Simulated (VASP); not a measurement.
# Li2Pt (P6/mmm) in VASP: further runs

Runs on Li2Pt. Level: LDA. Tasks: relaxation of cell and atoms.

Everything below comes from runs of VASP 6.6.1. Logs are shortened: lines on timing, memory, paths and dates and some standing lists are left out, and cuts for length are marked.

**1. The cell of the first run**

Symmetry: P6/mmm, No. 191, hexagonal system. Conventional cell: a = 4.186 Å, b = 4.186 Å, c = 2.661 Å, α = 90.00°, β = 90.00°, γ = 120.00°. Within 3.2 Å of Li (site symmetry -6m2) lie 5 Li at 2.42 to 2.66 Å and 6 Pt at 2.76 Å. Within 3.5 Å of Pt (site symmetry 6/mmm) lie 2 Pt at 2.66 Å and 12 Li at 2.76 Å.

**2. Relaxation of cell and atoms, LDA, target pressure 5 GPa, at which the enthalpy is minimised**

INCAR

```
PREC = Accurate
ENCUT = 600
EDIFF = 1E-6
ISMEAR = 0
SIGMA = 0.15
LREAL = F
LASPH = T
NELM = 100
ALGO = Normal
ISIF = 3
LWAVE = F
LCHARG = F
GGA = CA
IBRION = 2
NSW = 80
EDIFFG = -0.01
PSTRESS = 50.0
```

KPOINTS

```
regular mesh
0
Gamma
  9 9 12
```

POSCAR

```
Li2Pt
1.0
    4.1860000000      0.0000000000      0.0000000000
   -2.0930000000      3.6251820000      0.0000000000
    0.0000000000      0.0000000000      2.6610000000
Li Pt
2 1
Direct
    0.3333333333      0.6666666667      0.5000000000
    0.6666666667      0.3333333333      0.5000000000
    0.0000000000      0.0000000000      0.0000000000
```

Potentials or basis: VASP PAW LDA potentials, release 64 (Li_sv, Pt).

The run is started by

```sh
> cat potpaw_LDA.64/Li_sv/POTCAR potpaw_LDA.64/Pt/POTCAR > POTCAR
> mpirun -np 1 vasp_std > vasp.out
```

OUTCAR:

```text
PREC = Accurate
   ENCUT = 600
   EDIFF = 1E-6
   ISMEAR = 0
   LREAL = F
   LASPH = T
   NELM = 100
   ISIF = 3
   GGA = CA
   IBRION = 2
   NSW = 80
   EDIFFG = -0.01
   PSTRESS = 50.0

 ion  position               nearest neighbor table
   1  0.333  0.667  0.500-   2 2.42   2 2.42   2 2.42   3 2.76   3 2.76   3 2.76   3 2.76   3 2.76
                             3 2.76
   2  0.667  0.333  0.500-   1 2.42   1 2.42   1 2.42   3 2.76   3 2.76   3 2.76   3 2.76   3 2.76
                             3 2.76
   3  0.000  0.000  0.000-   1 2.76   1 2.76   2 2.76   2 2.76   1 2.76   2 2.76   1 2.76   2 2.76
                             2 2.76   2 2.76   1 2.76   1 2.76

  LATTYP: Found a hexagonal cell.
 ALAT       =     4.1860000000
 C/A-ratio  =     0.6356903966

  Lattice vectors:

 A1 = (   4.1860000000,   0.0000000000,   0.0000000000)
 A2 = (  -2.0930000000,   3.6251820000,   0.0000000000)
 A3 = (   0.0000000000,   0.0000000000,   2.6610000000)

Analysis of symmetry for initial positions (statically):
=====================================================================
 Subroutine PRICEL returns:
 Original cell was already a primitive cell.

 Routine SETGRP: Setting up the symmetry group for a
 hexagonal supercell.

 Subroutine GETGRP returns: Found 24 space group operations
 (whereof 24 operations were pure point group operations)
 out of a pool of 24 trial point group operations.

The static configuration has the point symmetry D_6h.

Analysis of symmetry for dynamics (positions and initial velocities):
=====================================================================
 Subroutine PRICEL returns:
 Original cell was already a primitive cell.

 Routine SETGRP: Setting up the symmetry group for a
 hexagonal supercell.

 Subroutine GETGRP returns: Found 24 space group operations
 (whereof 24 operations were pure point group operations)
 out of a pool of 24 trial point group operations.

The dynamic configuration has the point symmetry D_6h.

 Subroutine INISYM returns: Found 24 space group operations
 (whereof 24 operations are pure point group operations),
 and found     1 'primitive' translations

----------------------------------------------------------------------------------------

                                     Primitive cell

  volume of cell :      40.3807

  direct lattice vectors                    reciprocal lattice vectors
     4.186000000  0.000000000  0.000000000     0.238891543  0.137924110  0.000000000
    -2.093000000  3.625182000  0.000000000     0.000000000  0.275848219  0.000000000
     0.000000000  0.000000000  2.661000000     0.000000000  0.000000000  0.375798572

  length of vectors
     4.186000000  4.185999705  2.661000000     0.275848200  0.275848219  0.375798572

  position of ions in fractional coordinates (direct lattice)
     0.333333333  0.666666667  0.500000000
     0.666666667  0.333333333  0.500000000
     0.000000000  0.000000000  0.000000000

  ion indices of the primitive-cell ions
   primitive index   ion index
                 1           1
                 2           2
                 3           3

----------------------------------------------------------------------------------------

 KPOINTS: regular mesh

Automatic generation of k-mesh.
 Grid dimensions read from file:
 generate k-points for:    9    9   12

 Generating k-lattice:

  Cartesian coordinates                     Fractional coordinates (reciprocal lattice)
     0.026543505  0.015324901  0.000000000     0.111111111  0.000000000  0.000000000
     0.000000000  0.030649802  0.000000000     0.000000000  0.111111111  0.000000000
     0.000000000  0.000000000  0.031316548     0.000000000  0.000000000  0.083333333

  Length of vectors
     0.030649800  0.030649802  0.031316548

  Shift w.r.t. Gamma in fractional coordinates (k-lattice)
     0.000000000  0.000000000  0.000000000

 Subroutine IBZKPT returns following result:
 ===========================================

 Found     84 irreducible k-points:

 Following reciprocal coordinates:
            Coordinates               Weight
  0.000000  0.000000  0.000000      1.000000
  0.111111  0.000000  0.000000      6.000000
  0.222222 -0.000000  0.000000      6.000000
  0.333333  0.000000  0.000000      6.000000
  0.444444 -0.000000  0.000000      6.000000
  0.111111  0.111111  0.000000      6.000000
[... 16 lines left out ...]
  0.333333  0.222222  0.083333     24.000000
  0.333333  0.333333  0.083333      4.000000
 [... further k-points ...]
   k-points           NKPTS =     84   k-points in BZ     NKDIM =     84   number of bands    NBANDS=     12
   number of dos      NEDOS =    301   number of ions     NIONS =      3
   total plane-waves  NPLWV =  31104
   dimension x,y,z NGX =    36 NGY =   36 NGZ =   24
   dimension x,y,z NGXF=    72 NGYF=   72 NGZF=   48
   ions per type =               2   1
   NGX,Y,Z   is equivalent  to a cutoff of  14.30, 14.30, 14.99 a.u.
   NGXF,Y,Z  is equivalent  to a cutoff of  28.59, 28.59, 29.99 a.u.
 SYSTEM =  unknown system
   PREC   = accura    normal or accurate (medium, high low for compatibility)
   ISTART =      0    job   : 0-new  1-cont  2-samecut
   ICHARG =      2    charge: 1-file 2-atom 10-const
   ISPIN  =      1    spin polarized calculation?
   LNONCOLLINEAR =      F non collinear calculations
   LSORBIT =      F    spin-orbit coupling
   LASPH  =      T    aspherical Exc in radial PAW
   ENCUT  =  600.0 eV  44.10 Ry    6.64 a.u.   8.36  8.36  5.31*2*pi/ulx,y,z
   NELM   =    100;   NELMIN=  2; NELMDL= -5     # of ELM steps
   EDIFF  = 0.1E-05   stopping-criterion for ELM
   LREAL  =      F    real-space projection
   EDIFFG = -.1E-01   stopping-criterion for IOM
   NSW    =     80    number of steps for IOM
   IBRION =      2    ionic relax: 0-MD 1-quasi-New 2-CG
   NFREE  =      1    steps in history (QN), initial steepest desc. (CG)
   ISIF   =      3    stress and relaxation
   ISYM   =      2    0-nonsym 1-usesym 2-fastsym
   POTIM  = 0.5000    time-step for ionic-motion
   TEBEG  =    0.0;   TEEND  =   0.0 temperature during run
   PSTRESS=   50.0 pullay stress
   NELECT =      16.0000    total number of electrons
   NUPDOWN=      -1.0000    fix difference up-down
   EMIN   =  10.00;   EMAX   =-10.00  energy-range for DOS
   EFERMI =   0.00;   METHOD = LEGACY
   ISMEAR =     0;   SIGMA  =   0.15  broadening in eV -4-tet -1-fermi 0-gaus
   EFERMI_NEDOS =   21; number of points for ismear=-14 and -15
   IALGO  =     38    algorithm
   IMIX   =      4    mixing-type and parameters
     AMIX     =   0.40;   BMIX     =  1.00
     AMIX_MAG =   1.60;   BMIX_MAG =  1.00
  volume/ion in A,a.u.               =      13.46        90.83
  Fermi-wavevector in a.u.,A,eV,Ry     =   1.202422  2.272248 19.671552  1.445818
  Thomas-Fermi vector in A             =   2.338204
   LORBIT       =      0    0 simple, 1 ext, 2 COOP (PROOUT), +10 PAW based schemes
   GGA     = CA    functional components
   LHFCALC =     F    Hartree Fock is set to
   AEXX    =    0.0000 exact exchange contribution
   IVDW    =     0    specifies the selected vdW correction
   LEPSILON=     F    determine dielectric tensor
   LRPA    =     F    only Hartree local field effects (RPA)
 conjugate gradient relaxation of ions
 non-spin polarized calculation
 Gauss-broadening in eV      SIGMA  =   0.15
  energy-cutoff  :      600.00
  volume of cell :       40.38
 maximum number of plane-waves:      1372
 NGX is ok and might be reduce to    36

--------------------------------------- Ionic step        1  -------------------------------------------

 number of electron      15.9999999 magnetization

 Free energy of the ion-electron system (eV)
  ---------------------------------------------------
  ext. energy  EPLUGINS =         0.00000000
  ---------------------------------------------------
  free energy    TOTEN  =       -13.14839615 eV

  energy without entropy =      -13.13440126  energy(sigma->0) =      -13.14139871

------------------------ aborting loop because EDIFF is reached ----------------------------------------

  FORCE on cell =-STRESS in cart. coord.  units (eV):
  Direction    XX          YY          ZZ          XY          YZ          ZX
  --------------------------------------------------------------------------------------
  -------------------------------------------------------------------------------------
  Total       -1.0060716     -1.0060714     -1.3001660      0.0000000     -0.0000000      0.0000000
  in kB      -39.9177054    -39.9176979    -51.5864282      0.0000000     -0.0000000      0.0000000
  external PRESSURE =     -93.8072772 kB  Pullay stress =      50.0000000 kB
[... 141 lines left out ...]
  enthalpy is  TOTEN    =       -12.0344257845 eV   P V=        1.1215094008

--------------------------------------- Ionic step        5  -------------------------------------------

 number of electron      15.9999993 magnetization

 Free energy of the ion-electron system (eV)
  ---------------------------------------------------
  ext. energy  EPLUGINS =         0.00000000
  ---------------------------------------------------
  free energy    TOTEN  =       -13.14871089 eV

  energy without entropy =      -13.13419571  energy(sigma->0) =      -13.14145330

 E-fermi :   6.1583     XC(G=0): -11.0492

 val. band max:        6.1563341455   @ k =   0.4444  -0.0000   0.4167
 cond. band min:       6.1985259942   @ k =   0.3333   0.2222   0.4167
 fundamental gap:      0.0421918487
 Fermi energy:         6.1583275665

 k-point     1 :       0.0000    0.0000    0.0000
  band No.  band energies     occupation
      1     -38.3566      2.00000
      2     -38.1600      2.00000
      3      -0.8220      2.00000
      4       1.4277      2.00000
      5       2.5113      2.00000
      6       2.5113      2.00000
      7       5.4881      2.00000
      8       5.4881      2.00000
      9      10.6391      0.00000
     10      10.6391      0.00000
     11      13.4730      0.00000
     12      13.4730      0.00000
[... 331 lines left out ...]
 k-point    24 :       0.3333    0.3333    0.0833
  band No.  band energies     occupation
      1     -38.2547      2.00000
      2     -38.2547      2.00000
      3       0.1808      2.00000
      4       2.9849      2.00000
      5       2.9849      2.00000
      6       3.1587      2.00000
      7       4.6857      2.00000
      8       4.6857      2.00000
      9       6.3610      0.05607
     10       6.3610      0.05606
     11      15.6299      0.00000
     12      18.2736      0.00000

 [... further k-points ...]

------------------------ aborting loop because EDIFF is reached ----------------------------------------

  FORCE on cell =-STRESS in cart. coord.  units (eV):
  Direction    XX          YY          ZZ          XY          YZ          ZX
  --------------------------------------------------------------------------------------
  -------------------------------------------------------------------------------------
  Total        1.1314073      1.1314071      1.1357065      0.0000000     -0.0000000      0.0000000
  in kB       50.9947679     50.9947583     51.1885406      0.0000000     -0.0000000      0.0000000
  external PRESSURE =       1.0593556 kB  Pullay stress =      50.0000000 kB
[... 18 lines left out ...]
  FREE ENERGIE OF THE ION-ELECTRON SYSTEM (eV)
  ---------------------------------------------------
  free  energy   TOTEN  =       -13.1487108913 eV

  energy  without entropy=      -13.1341957090  energy(sigma->0) =      -13.14145330

  enthalpy is  TOTEN    =       -12.0393742031 eV   P V=        1.1093366882

 reached required accuracy - stopping structural energy minimisation
```

Run time: 50 s. Hardware: 1 thread of Intel Xeon 6975P-C (Granite Rapids), shared host; peak memory 0.2 GiB.

What came out:

```yaml
Free_energy: -13.1487 eV
Relaxed_volume: 11.85 Å³/atom
Relaxed_cell: a = 3.960 Å, b = 3.960 Å, c = 2.617 Å, α = 90.00°, β = 90.00°, γ = 120.00°
Space_group_after_relaxing_to_0.1_Å: P6/mmm (No. 191)
Energy_change_on_relaxing_the_run_minimises_the_enthalpy: -0.1 meV/atom
Ionic_steps: 5
Pressure_after_relaxing: 5.1 GPa
Band_gap_on_the_k_mesh: zero (bands 8 and 9 overlap by 1.82 eV)
```

Step by step:
| step | energy change (eV) | largest force (eV/Å) | pressure (GPa) | volume (Å³) |
| --- | --- | --- | --- | --- |
| 1 | 0.0000 | 0.0000 | -4.38 | 40.38 |
| 2 | 0.0091 | 0.0000 | 6.03 | 35.95 |
| 3 | -0.0042 | 0.0000 | 4.84 | 36.33 |
| 4 | -0.0075 | 0.0000 | 4.94 | 35.94 |
| 5 | -0.0003 | 0.0000 | 5.11 | 35.55 |

Final structure:
```
Li Pt
1.0
     3.96044    0.00000    0.00000
    -1.98022    3.42984    0.00000
     0.00000    0.00000    2.61690
Li Pt
2 1
Direct
  0.33333 0.66667 0.50000
  0.66667 0.33333 0.50000
  0.00000 0.00000 0.00000
```

Caveat: the cutoff is under 1.25 times the usual one of these potentials, so pressure, stress and relaxed cells hold a basis-set (Pulay) error; the cell is relaxed towards a set pressure, so the run minimises the enthalpy, not the energy; spin-orbit coupling is left out, which moves the levels of the heavy elements.

**3. Relaxation of cell and atoms, LDA, target pressure 10 GPa, at which the enthalpy is minimised**

INCAR

```
SYSTEM = Li2Pt
ALGO     = Normal         ! electronic algorithm
EDIFF    = 1E-7           ! SCF threshold, eV
EDIFFG   = -0.01          ! ionic threshold
ENCUT    = 600            ! plane-wave cutoff, eV
IBRION   = 2              ! ionic algorithm
ISIF     = 3              ! what is computed and relaxed
ISMEAR   = 0              ! smearing method
LASPH    = .True.         ! aspherical terms in the spheres
LCHARG   = .False.        ! write CHGCAR
LREAL    = .False.        ! projectors in reciprocal space
LWAVE    = .False.        ! write WAVECAR
NELM     = 100            ! most SCF steps
NSW      = 80             ! ionic steps
PREC     = Accurate       ! precision mode
PSTRESS  = 100.0        
SIGMA    = 0.15           ! smearing width, eV
```

KPOINTS

```
k-points
0
Gamma
  9 9 12
  0 0 0
```

POSCAR is that of step 2.

Potentials or basis: VASP PAW LDA potentials, release 64 (Li_sv, Pt).

The run is started by

```sh
> cat potpaw_LDA.64/Li_sv/POTCAR potpaw_LDA.64/Pt/POTCAR > POTCAR
> mpirun -np 1 vasp_std > vasp.out
```

OUTCAR:

```text
SYSTEM = Li2Pt
   EDIFF = 1E-7
   EDIFFG = -0.01
   ENCUT = 600
   IBRION = 2
   ISIF = 3
   ISMEAR = 0
   LASPH = .True.
   LREAL = .False.
   NELM = 100
   NSW = 80
   PREC = Accurate
   PSTRESS = 100.0

 ion  position               nearest neighbor table
   1  0.333  0.667  0.500-   2 2.42   2 2.42   2 2.42   3 2.76   3 2.76   3 2.76   3 2.76   3 2.76
                             3 2.76
   2  0.667  0.333  0.500-   1 2.42   1 2.42   1 2.42   3 2.76   3 2.76   3 2.76   3 2.76   3 2.76
                             3 2.76
   3  0.000  0.000  0.000-   1 2.76   1 2.76   2 2.76   2 2.76   1 2.76   2 2.76   1 2.76   2 2.76
                             2 2.76   2 2.76   1 2.76   1 2.76

  LATTYP: Found a hexagonal cell.
 ALAT       =     4.1860000000
 C/A-ratio  =     0.6356903966

  Lattice vectors:

 A1 = (   4.1860000000,   0.0000000000,   0.0000000000)
 A2 = (  -2.0930000000,   3.6251820000,   0.0000000000)
[... 472 lines left out ...]
      1     -37.8583      2.00000
      2     -37.6191      2.00000
      3      -0.4986      2.00000
      4       1.7507      2.00000
      5       2.8276      2.00000
      6       2.8276      2.00000
      7       5.9066      2.00000
      8       5.9066      2.00000
      9      11.3942      0.00000
     10      11.3942      0.00000
     11      14.3213      0.00000
     12      14.3213      0.00000
[... 331 lines left out ...]
 k-point    24 :       0.3333    0.3333    0.0833
  band No.  band energies     occupation
      1     -37.7346      2.00000
      2     -37.7346      2.00000
      3       0.5007      2.00000
      4       3.3497      2.00000
      5       3.3497      2.00000
      6       3.6212      2.00000
      7       5.0918      2.00000
      8       5.0918      2.00000
      9       6.8952      0.00404
     10       6.8952      0.00404
     11      16.5699      0.00000
     12      19.0858      0.00000

 [... further k-points ...]

------------------------ aborting loop because EDIFF is reached ----------------------------------------

  FORCE on cell =-STRESS in cart. coord.  units (eV):
  Direction    XX          YY          ZZ          XY          YZ          ZX
  --------------------------------------------------------------------------------------
  -------------------------------------------------------------------------------------
  Total        2.1124578      2.1124574      2.1143763      0.0000000      0.0000000      0.0000000
  in kB       99.9340598     99.9340393    100.0248177      0.0000000      0.0000000      0.0000000
  external PRESSURE =      -0.0356944 kB  Pullay stress =     100.0000000 kB
[... 22 lines left out ...]
  energy  without entropy=      -13.0559635118  energy(sigma->0) =      -13.06327569

  enthalpy is  TOTEN    =       -10.9567361513 eV   P V=        2.1138517073

 reached required accuracy - stopping structural energy minimisation
```

OSZICAR:

```text
N       E                     dE             d eps       ncg     rms          rms(c)
DAV:   1     0.771685242798E+02    0.77169E+02   -0.80654E+03  2032   0.149E+03
[... 71 lines left out ...]
       N       E                     dE             d eps       ncg     rms          rms(c)
DAV:   1    -0.130708614659E+02    0.24504E-02   -0.35619E-03  2040   0.632E-01    0.107E-01
DAV:   2    -0.130706084940E+02    0.25297E-03   -0.11270E-03  2148   0.342E-01    0.399E-02
DAV:   3    -0.130705903448E+02    0.18149E-04   -0.53811E-05  2308   0.788E-02    0.193E-02
DAV:   4    -0.130705878827E+02    0.24622E-05   -0.10824E-05  3296   0.214E-02    0.285E-03
DAV:   5    -0.130705878107E+02    0.71986E-07   -0.17221E-06  2508   0.118E-02    0.195E-03
DAV:   6    -0.130705878586E+02   -0.47923E-07   -0.13985E-07  1940   0.366E-03
   8 F= -.10956736E+02 E0= -.10949424E+02  d E =-.506103E-04
```

Wall time 1.8 min (1 thread of Intel Xeon 6975P-C (Granite Rapids), shared host); peak memory 0.21 GiB.

What came out:

```yaml
Free_energy: -13.0706 eV
Relaxed_volume: 11.29 Å³/atom
Relaxed_cell: a = 3.874 Å, b = 3.874 Å, c = 2.606 Å, α = 90.00°, β = 90.00°, γ = 120.00°
Space_group_after_relaxing_to_0.1_Å: P6/mmm (No. 191)
Energy_change_on_relaxing_the_run_minimises_the_enthalpy: +25.9 meV/atom
Ionic_steps: 8
Pressure_after_relaxing: 10.0 GPa
Band_gap_on_the_k_mesh: zero (bands 8 and 9 overlap by 1.81 eV)
```

Step by step:
```tsv
step	energy change (eV)	largest force (eV/Å)	pressure (GPa)	volume (Å³)
1	0.0000	0.0000	-4.38	40.38
2	0.1469	0.0000	14.26	33.72
3	0.0644	0.0000	9.87	34.80
4	0.0624	0.0000	9.98	34.27
5	0.0837	0.0000	10.28	33.78
6	0.0818	0.0000	10.26	33.80
7	0.0751	0.0000	9.83	33.91
8	0.0778	0.0000	10.00	33.87
```

Final structure:
```yaml
crystal:
  lattice:
    - [3.87355, 0.00000, 0.00000]
    - [-1.93677, 3.35459, 0.00000]
    - [0.00000, 0.00000, 2.60637]
  atoms:
    - { symbol: Li, position: [0.33333, 0.66667, 0.50000] }
    - { symbol: Li, position: [0.66667, 0.33333, 0.50000] }
    - { symbol: Pt, position: [0.00000, 0.00000, 0.00000] }
```

Levels at points of the mesh, in eV from the Fermi level:
| k point | band 5 | band 6 | band 7 | band 8 | band 9 | band 10 | band 11 | band 12 |
| --- | --- | --- | --- | --- | --- | --- | --- | --- |
| (0.00, 0.00, 0.00) | -3.76 | -3.76 | -0.68 | -0.68 | 4.80 | 4.80 | 7.73 | 7.73 |
| (0.00, 0.00, 0.50) | -4.13 | -2.45 | -2.45 | 0.65 | 3.27 | 6.80 | 6.80 | 8.10 |

Caveat: the cutoff is under 1.25 times the usual one of these potentials, so pressure, stress and relaxed cells hold a basis-set (Pulay) error; the cell is relaxed towards a set pressure, so the run minimises the enthalpy, not the energy; the volume moved by over 15 % at a fixed basis, so the end points are rough; spin-orbit coupling is left out, which moves the levels of the heavy elements.

(Continued in part 2 of 2.)

The gap in the log of VASP goes by the Fermi energy; the results here count the filled bands.